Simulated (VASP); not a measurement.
A run of VASP 6.6.1 is set up as follows.

The input POSCAR:

```
BP
1.0
    0.0000000000      2.2690000000      2.2690000000
    2.2690000000      0.0000000000      2.2690000000
    2.2690000000      2.2690000000      0.0000000000
B P
1 1
Direct
    0.0000000000      0.0000000000      0.0000000000
    0.2500000000      0.2500000000      0.2500000000
```

Contents of INCAR.step1:

```
PREC     = Accurate       # precision mode
ENCUT    = 550            # plane-wave cutoff, eV
ISMEAR   = 0              # smearing method
SIGMA    = 0.1            # smearing width, eV
LREAL    = F              # projectors in reciprocal space
LASPH    = T              # aspherical terms in the spheres
NELM     = 120            # most SCF steps
NBANDS   = 11             # bands
GGA      = PE             # functional
ALGO     = Normal         # electronic algorithm
EDIFF    = 1E-5           # SCF threshold, eV
LWAVE    = T              # write WAVECAR
LCHARG   = F              # write CHGCAR
GGA_COMPAT= F
```

INCAR.step2

```
PREC     = Accurate       # precision mode
ENCUT    = 550            # plane-wave cutoff, eV
EDIFF    = 1E-6           # SCF threshold, eV
ISMEAR   = 0              # smearing method
SIGMA    = 0.1            # smearing width, eV
LREAL    = F              # projectors in reciprocal space
LASPH    = T              # aspherical terms in the spheres
NELM     = 120            # most SCF steps
ALGO     = Normal         # electronic algorithm
ISIF     = 2              # what is computed and relaxed
LWAVE    = F              # write WAVECAR
LCHARG   = F              # write CHGCAR
METAGGA  = R2SCAN         # meta-GGA
LMIXTAU  = T            
NBANDS   = 11             # bands
ISTART   = 1            
GGA_COMPAT= F
```

File KPOINTS:

```
regular mesh
0
Gamma
  6 6 6
```

Potentials or basis: VASP PAW PBE potentials, release 64 (B, P).

The run is started by

```sh
$ cat potpaw_PBE.64/B/POTCAR potpaw_PBE.64/P/POTCAR > POTCAR
$ cp INCAR.step1 INCAR
$ mpirun -np 1 vasp_std > vasp.out
$ cp INCAR.step2 INCAR
$ mpirun -np 1 vasp_std > vasp.out
```

Q: What does it give for the band gap on the k mesh?

A: 1.54 eV (least direct gap 3.64 eV).

Q: What does it give for the pressure?

A: -0.6 GPa.

Caveat: the PAW data sets were made with another functional, which shifts forces and pressure a little. r2SCAN opens gaps a little over a GGA but as a rule still falls short of measured ones.

The r2SCAN single point behind this (2 atoms in its input) took 51 s of wall time on one MPI rank of Intel Xeon 8259CL. The host was shared, so the time is rough.
